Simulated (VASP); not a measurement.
# Tl (Pm-3m) in VASP: further runs

Aim: see how the results for Tl move with the level of theory and the settings. Levels: PBEsol, PBE. Tasks: electric field gradients.

All numbers are computed with VASP 6.6.1; they aren't measurements. Logs are shortened: lines on timing, memory, paths and dates and some standing lists are left out, and cuts for length are marked.

## Step 1: The cell of the first run

The structure is cubic, space group Pm-3m (No. 221). The conventional cell has a = 3.251 Å, b = 3.251 Å, c = 3.251 Å, α = 90.00°, β = 90.00°, γ = 90.00°. Tl (site symmetry m-3m) has 6 Tl at 3.25 Å within 4.3 Å.

This isn't the form of Tl at room conditions, which is hcp.

## Step 2: Electric field gradients, PBEsol

Input file INCAR:

```
  ALGO = Normal
  EDIFF = 1E-8
  ENCUT = 400
  GGA = PS
  GGA_COMPAT = False
  ISIF = 2
  ISMEAR = -1
  LASPH = True
  LCHARG = False
  LEFG = True
  LREAL = False
  LWAVE = False
  NBANDS = 12
  NELM = 120
  PREC = Accurate
  SIGMA = 0.08
```

Input file KPOINTS:

```
k-points
0
Gamma
  13 13 13
```

Input file POSCAR:

```
Tl
1.0
    3.2514303143      0.0000000000      0.0000000000
    0.0000000000      3.2514303143      0.0000000000
    0.0000000000      0.0000000000      3.2514303143
Tl
1
Direct
    0.0000000000      0.0000000000      0.0000000000
```

Potentials or basis: VASP PAW PBE potentials, release 64 (Tl_d).

Started as:

```bash
$ cat potpaw_PBE.64/Tl_d/POTCAR > POTCAR
$ mpirun -np 1 vasp_std > vasp.out
```

OUTCAR:

```text
EDIFF = 1E-8
   ENCUT = 400
   GGA = PS
   ISIF = 2
   ISMEAR = -1
   LASPH = True
   LREAL = False
   NELM = 120
   PREC = Accurate

 ion  position               nearest neighbor table
   1  0.000  0.000  0.000-

  LATTYP: Found a simple cubic cell.
 ALAT       =     3.2514303143

  Lattice vectors:

 A1 = (   3.2514303143,   0.0000000000,   0.0000000000)
 A2 = (   0.0000000000,   3.2514303143,   0.0000000000)
 A3 = (   0.0000000000,   0.0000000000,   3.2514303143)

Analysis of symmetry for initial positions (statically):
=====================================================================
 Subroutine PRICEL returns:
 Original cell was already a primitive cell.

 Routine SETGRP: Setting up the symmetry group for a
 simple cubic supercell.

 Subroutine GETGRP returns: Found 48 space group operations
 (whereof 48 operations were pure point group operations)
 out of a pool of 48 trial point group operations.

The static configuration has the point symmetry O_h .

Analysis of symmetry for dynamics (positions and initial velocities):
=====================================================================
 Subroutine PRICEL returns:
 Original cell was already a primitive cell.

 Routine SETGRP: Setting up the symmetry group for a
 simple cubic supercell.

 Subroutine GETGRP returns: Found 48 space group operations
 (whereof 48 operations were pure point group operations)
 out of a pool of 48 trial point group operations.

The dynamic configuration has the point symmetry O_h .

 Subroutine INISYM returns: Found 48 space group operations
 (whereof 48 operations are pure point group operations),
 and found     1 'primitive' translations

----------------------------------------------------------------------------------------

                                     Primitive cell

  volume of cell :      34.3735

  direct lattice vectors                    reciprocal lattice vectors
     3.251430314  0.000000000  0.000000000     0.307556953  0.000000000  0.000000000
     0.000000000  3.251430314  0.000000000     0.000000000  0.307556953  0.000000000
     0.000000000  0.000000000  3.251430314     0.000000000  0.000000000  0.307556953

  length of vectors
     3.251430314  3.251430314  3.251430314     0.307556953  0.307556953  0.307556953

  position of ions in fractional coordinates (direct lattice)
     0.000000000  0.000000000  0.000000000

  ion indices of the primitive-cell ions
   primitive index   ion index
                 1           1

----------------------------------------------------------------------------------------

 KPOINTS: k-points

Automatic generation of k-mesh.
 Grid dimensions read from file:
 generate k-points for:   13   13   13

 Generating k-lattice:

  Cartesian coordinates                     Fractional coordinates (reciprocal lattice)
     0.023658227  0.000000000  0.000000000     0.076923077  0.000000000  0.000000000
     0.000000000  0.023658227  0.000000000     0.000000000  0.076923077  0.000000000
     0.000000000  0.000000000  0.023658227     0.000000000  0.000000000  0.076923077

  Length of vectors
     0.023658227  0.023658227  0.023658227

  Shift w.r.t. Gamma in fractional coordinates (k-lattice)
     0.000000000  0.000000000  0.000000000

 Subroutine IBZKPT returns following result:
 ===========================================

 Found     84 irreducible k-points:

 Following reciprocal coordinates:
            Coordinates               Weight
  0.000000  0.000000  0.000000      1.000000
  0.076923  0.000000  0.000000      6.000000
  0.153846  0.000000  0.000000      6.000000
  0.230769  0.000000  0.000000      6.000000
  0.307692  0.000000  0.000000      6.000000
  0.384615  0.000000  0.000000      6.000000
[... 16 lines left out ...]
  0.307692  0.307692  0.000000     12.000000
  0.384615  0.307692  0.000000     24.000000
 [... further k-points ...]
   k-points           NKPTS =     84   k-points in BZ     NKDIM =     84   number of bands    NBANDS=     12
   number of dos      NEDOS =    301   number of ions     NIONS =      1
   total plane-waves  NPLWV =  13824
   dimension x,y,z NGX =    24 NGY =   24 NGZ =   24
   dimension x,y,z NGXF=    48 NGYF=   48 NGZF=   48
   ions per type =               1
   NGX,Y,Z   is equivalent  to a cutoff of  12.27, 12.27, 12.27 a.u.
   NGXF,Y,Z  is equivalent  to a cutoff of  24.54, 24.54, 24.54 a.u.
 SYSTEM =  unknown system
   PREC   = accura    normal or accurate (medium, high low for compatibility)
   ISTART =      0    job   : 0-new  1-cont  2-samecut
   ICHARG =      2    charge: 1-file 2-atom 10-const
   ISPIN  =      1    spin polarized calculation?
   LNONCOLLINEAR =      F non collinear calculations
   LSORBIT =      F    spin-orbit coupling
   LASPH  =      T    aspherical Exc in radial PAW
   ENCUT  =  400.0 eV  29.40 Ry    5.42 a.u.   5.30  5.30  5.30*2*pi/ulx,y,z
   NELM   =    120;   NELMIN=  2; NELMDL= -5     # of ELM steps
   EDIFF  = 0.1E-07   stopping-criterion for ELM
   LREAL  =      F    real-space projection
   EDIFFG = 0.1E-06   stopping-criterion for IOM
   NSW    =      0    number of steps for IOM
   IBRION =     -1    ionic relax: 0-MD 1-quasi-New 2-CG
   NFREE  =      0    steps in history (QN), initial steepest desc. (CG)
   ISIF   =      2    stress and relaxation
   ISYM   =      2    0-nonsym 1-usesym 2-fastsym
   POTIM  = 0.5000    time-step for ionic-motion
   TEBEG  =    0.0;   TEEND  =   0.0 temperature during run
   PSTRESS=    0.0 pullay stress
   NELECT =      13.0000    total number of electrons
   NUPDOWN=      -1.0000    fix difference up-down
   EMIN   =  10.00;   EMAX   =-10.00  energy-range for DOS
   EFERMI =   0.00;   METHOD = LEGACY
   ISMEAR =    -1;   SIGMA  =   0.08  broadening in eV -4-tet -1-fermi 0-gaus
   EFERMI_NEDOS =   21; number of points for ismear=-14 and -15
   IALGO  =     38    algorithm
   IMIX   =      4    mixing-type and parameters
     AMIX     =   0.40;   BMIX     =  1.00
     AMIX_MAG =   1.60;   BMIX_MAG =  1.00
  volume/ion in A,a.u.               =      34.37       231.96
  Fermi-wavevector in a.u.,A,eV,Ry     =   1.183899  2.237246 19.070170  1.401618
  Thomas-Fermi vector in A             =   2.320125
   LORBIT       =      0    0 simple, 1 ext, 2 COOP (PROOUT), +10 PAW based schemes
   GGA     = PS    functional components
   LHFCALC =     F    Hartree Fock is set to
   AEXX    =    0.0000 exact exchange contribution
   IVDW    =     0    specifies the selected vdW correction
   LEPSILON=     F    determine dielectric tensor
   LRPA    =     F    only Hartree local field effects (RPA)
 non-spin polarized calculation
  energy-cutoff  :      400.00
  volume of cell :       34.37
 maximum number of plane-waves:       638
 NGX is ok and might be reduce to    24
   NGX = 11   NGY = 11   NGZ = 11

 number of electron      12.9999998 magnetization

 Free energy of the ion-electron system (eV)
  ---------------------------------------------------
  ext. energy  EPLUGINS =         0.00000000
  ---------------------------------------------------
  free energy    TOTEN  =        -2.46223244 eV

  energy without entropy =       -2.44708971  energy(sigma->0) =       -2.45466108

 E-fermi :   4.7419     XC(G=0):  -9.3975

 val. band max:        4.7345938726   @ k =   0.4615   0.4615   0.1538
 cond. band min:       4.7727556384   @ k =   0.3077   0.0769   0.0769
 fundamental gap:      0.0381617658
 Fermi energy:         4.7418722572

 k-point     1 :       0.0000    0.0000    0.0000
  band No.  band energies     occupation
      1      -7.3360      2.00000
      2      -7.3360      2.00000
      3      -6.4604      2.00000
      4      -6.4604      2.00000
      5      -6.4604      2.00000
      6      -4.5886      2.00000
      7      11.1462      0.00000
      8      11.1462      0.00000
      9      11.1462      0.00000
     10      13.7255      0.00000
     11      15.4795      0.00000
     12      15.4795      0.00000

 k-point     2 :       0.0769    0.0000    0.0000
  band No.  band energies     occupation
      1      -7.3327      2.00000
      2      -7.3022      2.00000
      3      -6.4750      2.00000
      4      -6.4750      2.00000
      5      -6.4592      2.00000
      6      -4.5014      2.00000
      7      10.0441      0.00000
      8      11.2526      0.00000
      9      11.2526      0.00000
     10      14.1609      0.00000
     11      15.5075      0.00000
     12      16.3138      0.00000
[... 316 lines left out ...]
 k-point    24 :       0.3846    0.3077    0.0000
  band No.  band energies     occupation
      1      -7.1019      2.00000
      2      -6.9378      2.00000
      3      -6.6562      2.00000
      4      -6.6036      2.00000
      5      -6.5035      2.00000
      6      -1.1505      2.00000
      7       4.4366      1.95692
      8       6.5552      0.00000
      9      11.8455      0.00000
     10      14.8839      0.00000
     11      16.9329      0.00000
     12      19.0986      0.00000

 [... further k-points ...]

------------------------ aborting loop because EDIFF is reached ----------------------------------------

  FORCE on cell =-STRESS in cart. coord.  units (eV):
  Direction    XX          YY          ZZ          XY          YZ          ZX
  --------------------------------------------------------------------------------------
  -------------------------------------------------------------------------------------
  Total       -0.5174034     -0.5174034     -0.5174034     -0.0000000     -0.0000000      0.0000000
  in kB      -24.1166237    -24.1166237    -24.1166237     -0.0000000     -0.0000000      0.0000000
  external PRESSURE =     -24.1166237 kB  Pullay stress =       0.0000000 kB

 VOLUME and BASIS-vectors are now :
 -----------------------------------------------------------------------------
  energy-cutoff  :      400.00
  volume of cell :       34.37
      direct lattice vectors                 reciprocal lattice vectors
     3.251430314  0.000000000  0.000000000     0.307556953  0.000000000  0.000000000
     0.000000000  3.251430314  0.000000000     0.000000000  0.307556953  0.000000000
     0.000000000  0.000000000  3.251430314     0.000000000  0.000000000  0.307556953

 POSITION                                       TOTAL-FORCE (eV/Angst)
 -----------------------------------------------------------------------------------
      0.00000      0.00000      0.00000         0.000000      0.000000      0.000000
 -----------------------------------------------------------------------------------
    total drift:                                0.000000     -0.000000      0.000000

  FREE ENERGIE OF THE ION-ELECTRON SYSTEM (eV)
  ---------------------------------------------------
  free  energy   TOTEN  =        -2.4622324430 eV

  energy  without entropy=       -2.4470897117  energy(sigma->0) =       -2.45466108

 Electric field gradients (V/A^2)
---------------------------------------------------------------------
 ion       V_xx      V_yy      V_zz      V_xy      V_xz      V_yz
---------------------------------------------------------------------
   1       0.000    -0.000    -0.000     0.000     0.000    -0.000
---------------------------------------------------------------------

 Electric field gradients after diagonalization (V/A^2)
 (convention: |V_zz| > |V_xx| > |V_yy|)
----------------------------------------------------------------------
 ion       V_xx      V_yy      V_zz     asymmetry (V_yy - V_xx)/ V_zz
----------------------------------------------------------------------
   1       0.000    -0.000    -0.000       1.384
----------------------------------------------------------------------

           NMR quadrupolar parameters

 Cq : quadrupolar parameter    Cq=e*Q*V_zz/h
 eta: asymmetry parameters     (V_yy - V_xx)/ V_zz
 Q  : nuclear electric quadrupole moment in mb (millibarn)
----------------------------------------------------------------------
 ion       Cq(MHz)       eta       Q (mb)
----------------------------------------------------------------------
   1      -0.000       1.384       1.000
----------------------------------------------------------------------
```

Run time: 17 s. Hardware: 1 thread of Intel Xeon 8481C, shared host; peak memory 0.15 GiB.

What came out:

| Property | Result |
| --- | --- |
| Free energy | -2.4622 eV |
| Pressure | -2.4 GPa |
| Band gap on the k mesh | zero (an odd number of electrons rules out a gap without spin polarisation) |
| Largest electric field gradient by atom | under 0.05 V/Å² on every atom |

Caveat: the PAW data sets were made with another functional, which shifts forces and pressure a little; spin-orbit coupling is left out, which moves the levels of the heavy elements.

## Step 3: Electric field gradients, PBE, non-collinear spin, zero start, spin-orbit coupling

Input file INCAR:

```
SYSTEM = Tl
  PREC = Accurate
  ENCUT = 400
  EDIFF = 1E-8
  ISMEAR = -1
  SIGMA = 0.08
  LREAL = .FALSE.
  LASPH = .TRUE.
  NELM = 200
  ALGO = Normal
  ISIF = 2
  LWAVE = .FALSE.
  LCHARG = .FALSE.
  MAGMOM = 0 0 0
  LORBIT = 11
  LSORBIT = .TRUE.
  GGA_COMPAT = .FALSE.
  LORBMOM = .TRUE.
  GGA = PE
  LEFG = .TRUE.
  NBANDS = 24
```

Input file KPOINTS:

```
Automatic mesh
0
G
  13 13 13
  0 0 0
```

POSCAR is that of step 2.

Potentials or basis: VASP PAW PBE potentials, release 64 (Tl_d).

Started as:

```bash
$ cat potpaw_PBE.64/Tl_d/POTCAR > POTCAR
$ mpirun -np 1 vasp_ncl > vasp.out
```

OUTCAR:

```text
SYSTEM = Tl
   PREC = Accurate
   ENCUT = 400
   EDIFF = 1E-8
   ISMEAR = -1
   LREAL = .FALSE.
   LASPH = .TRUE.
   NELM = 200
   ISIF = 2
   LORBIT = 11
   LSORBIT = .TRUE.
   GGA = PE

 ion  position               nearest neighbor table
   1  0.000  0.000  0.000-

  LATTYP: Found a simple cubic cell.
 ALAT       =     3.2514303143

  Lattice vectors:

 A1 = (   3.2514303143,   0.0000000000,   0.0000000000)
 A2 = (   0.0000000000,   3.2514303143,   0.0000000000)
 A3 = (   0.0000000000,   0.0000000000,   3.2514303143)

Analysis of symmetry for initial positions (statically):
=====================================================================
[... 921 lines left out ...]
  1         0.000   0.000   0.000
 ----------------------------------------
            0.000   0.000   0.000

 Spin-Orbit-Coupling matrix elements

 Ion:    1  E_soc:     -0.6328648
 l=   1
     0.0000000    -0.0556483    -0.0556483
    -0.0556483     0.0000000    -0.0556483
    -0.0556483    -0.0556483     0.0000000
 l=   2
     0.0000000    -0.0100323     0.0000000    -0.0100323    -0.0397969
    -0.0100323     0.0000000    -0.0298477    -0.0100323    -0.0099492
     0.0000000    -0.0298477     0.0000000    -0.0298477     0.0000000
    -0.0100323    -0.0100323    -0.0298477     0.0000000    -0.0099492
    -0.0397969    -0.0099492     0.0000000    -0.0099492     0.0000000
 l=   3
     0.0000000     0.0000000     0.0000000     0.0000000     0.0000000     0.0000000     0.0000000
     0.0000000     0.0000000     0.0000000     0.0000000     0.0000000     0.0000000     0.0000000
     0.0000000     0.0000000     0.0000000     0.0000000     0.0000000     0.0000000     0.0000000
     0.0000000     0.0000000     0.0000000     0.0000000     0.0000000     0.0000000     0.0000000
     0.0000000     0.0000000     0.0000000     0.0000000     0.0000000     0.0000000     0.0000000
     0.0000000     0.0000000     0.0000000     0.0000000     0.0000000     0.0000000     0.0000000
     0.0000000     0.0000000     0.0000000     0.0000000     0.0000000     0.0000000     0.0000000

 total charge

# of ion       s       p       d       tot
------------------------------------------
    1        1.172   0.399   9.633  11.204

 magnetization (x)

# of ion       s       p       d       tot
------------------------------------------
    1       -0.000   0.000  -0.000  -0.000

 magnetization (y)

# of ion       s       p       d       tot
------------------------------------------
    1        0.000  -0.000  -0.000   0.000

 magnetization (z)

# of ion       s       p       d       tot
------------------------------------------
    1       -0.000   0.000  -0.000  -0.000
```

stdout:

```text
POSCAR found type information on POSCAR Tl
 POSCAR found :  1 types and       1 ions
 scaLAPACK will be used
 LDA part: xc-table for (Slater+PW92), standard interpolation
 POSCAR, INCAR and KPOINTS ok, starting setup
 FFT: planning ... GRIDC
 FFT: planning ... GRID_SOFT
 FFT: planning ... GRID
 WAVECAR not read
 entering main loop
ion   1
```

It took 63 s on 1 thread of Intel Xeon 8481C, shared host; peak memory 0.23 GiB.

Results:

- Free energy: -2.4005 eV
- Pressure: -0.3 GPa
- Net moment: 0.00 μB per cell
- Largest electric field gradient by atom: under 0.05 V/Å² on every atom
- Valence electrons inside the program's atomic spheres: Tl 11.20

Moments on the atoms (μB; x, y, z):
```
Tl  0.00 0.00 0.00
```

The gap in the log of VASP goes by the Fermi energy; the results here count the filled bands.